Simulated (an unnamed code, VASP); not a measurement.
# CsAl3 in VASP and in the unnamed code

File INCAR:

```
SYSTEM = CsAl3
PREC     = Accurate       ! precision mode
ENCUT    = 600            ! plane-wave cutoff, eV
EDIFF    = 1E-6           ! SCF threshold, eV
ISMEAR   = 0              ! smearing method
SIGMA    = 0.1            ! smearing width, eV
LREAL    = .FALSE.        ! projectors in reciprocal space
LASPH    = .TRUE.         ! aspherical terms in the spheres
NELM     = 60             ! most SCF steps
ALGO     = Normal         ! electronic algorithm
ISIF     = 3              ! what is computed and relaxed
LWAVE    = .FALSE.        ! write WAVECAR
LCHARG   = .FALSE.        ! write CHGCAR
GGA      = PE             ! functional
IBRION   = 2              ! ionic algorithm
NSW      = 90             ! ionic steps
EDIFFG   = -0.04          ! ionic threshold
```

File KPOINTS:

```
Automatic mesh
0
G
  4 4 4
  0 0 0
```

Contents of POSCAR:

```
CsAl3
1.0
    4.4565403209      0.0000000000      0.0000000000
    0.0000000000      4.4565403209      0.0000000000
    0.0000000000      0.0000000000      4.4565403209
Cs Al
1 3
Direct
    0.0000000000      0.0000000000      0.0000000000
    0.0000000000      0.5000000000      0.5000000000
    0.5000000000      0.0000000000      0.5000000000
    0.5000000000      0.5000000000      0.0000000000
```

Input for the unnamed code:

```yaml
crystal:
  lattice:
    - [4.4565403209, 0.0, 0.0]
    - [0.0, 4.4565403209, 0.0]
    - [0.0, 0.0, 4.4565403209]
  atoms:
    - { symbol: Cs, position: [0.0, 0.0, 0.0] }
    - { symbol: Al, position: [0.0, 0.5, 0.5] }
    - { symbol: Al, position: [0.5, 0.0, 0.5] }
    - { symbol: Al, position: [0.5, 0.5, 0.0] }
basis:
  ecutwfc: 420
kpoints:
  mp_grid: { grid: [4, 4, 4] }
hamiltonian:
  xc: pbe
scf:
  occupations: { method: gaussian, width: 0.1 }
  lower_state_search: "off"
output:
  forces: true
  stress: true
  eigenvalues: true
relax:
  adjacent_minimum: "off"
  f_tol: 0.04
  max_steps: 70
  cell: { stress_tol: 0.4 }
```

Alike in both runs: task relaxation of cell and atoms; functional PBE; k mesh 4 × 4 × 4; occupations gaussian, width 0.1 eV; no spin polarisation.

|  | VASP | unnamed code |
| --- | --- | --- |
| version | VASP 6.6.1 | unnamed code |
| potentials or method | VASP PAW PBE potentials, release 64 (Cs_sv, Al), cutoff 600 eV | scalar-relativistic, plane waves, PAW |
| valence electrons in the cell | 18 | 18 |

The unnamed code gave:

- gap on the k mesh at the Fermi level, each at its own relaxed structure (eV): none
- relaxed volume (Å³/atom): 27.48
- relaxed cell length with the largest relative difference (Å): 4.790

What did VASP give for the same quantities?

gap on the k mesh at the Fermi level, each at its own relaxed structure (eV): none; relaxed volume (Å³/atom): 27.79; relaxed cell length with the largest relative difference (Å): 4.808.

A gap of «none» marks a metal or a gap that the smearing closes.

Spin-orbit coupling is off throughout. Noted on VASP's run: the volume moved by over 15 %.

Cost of the runs:

- unnamed code: 5.2 s of wall time on 1 thread of an Arm Neoverse V2, started by `dft run input.yaml --threads 1 --pin off --max-ram 2560MiB --backend cpu --events-out ev --progress --plain --runs-dir out`.

Each time is that of a single run on a shared host, so it is rough. The unnamed code's time covers its whole relaxation, of 5 steps. The unnamed code was a development build. These times show the scale of the cost.
